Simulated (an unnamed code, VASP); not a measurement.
## TlCl in VASP and in the unnamed code

```
Tl Cl
1.0
     3.79310    0.00000    0.00000
     0.00000    3.79310    0.00000
     0.00000    0.00000    3.79310
Tl Cl
1 1
Direct
  0.00000 0.00000 0.00000
  0.50000 0.50000 0.50000
```

Alike in both runs: task single point; functional HSE06; k mesh 4 × 4 × 4; occupations fermi-dirac, width 0.05 eV; no spin polarisation.

|  | VASP | unnamed code |
| --- | --- | --- |
| version | VASP 6.6.1 | unnamed-code development build |
| potentials or method | VASP PAW PBE potentials, release 64 (Tl_d, Cl), cutoff 400 eV | plane waves, PAW datasets (generated soft set 1) |
| valence electrons in the cell | 20 | 20 |

|  | VASP | unnamed code | unnamed code less VASP |
| --- | --- | --- | --- |
| gap on the k mesh at the Fermi level (eV) | 2.74 | 2.74 | -0.001 |

Neither program's run includes spin-orbit coupling.

Command: `mpirun -np 1 vasp_std > vasp.out`.
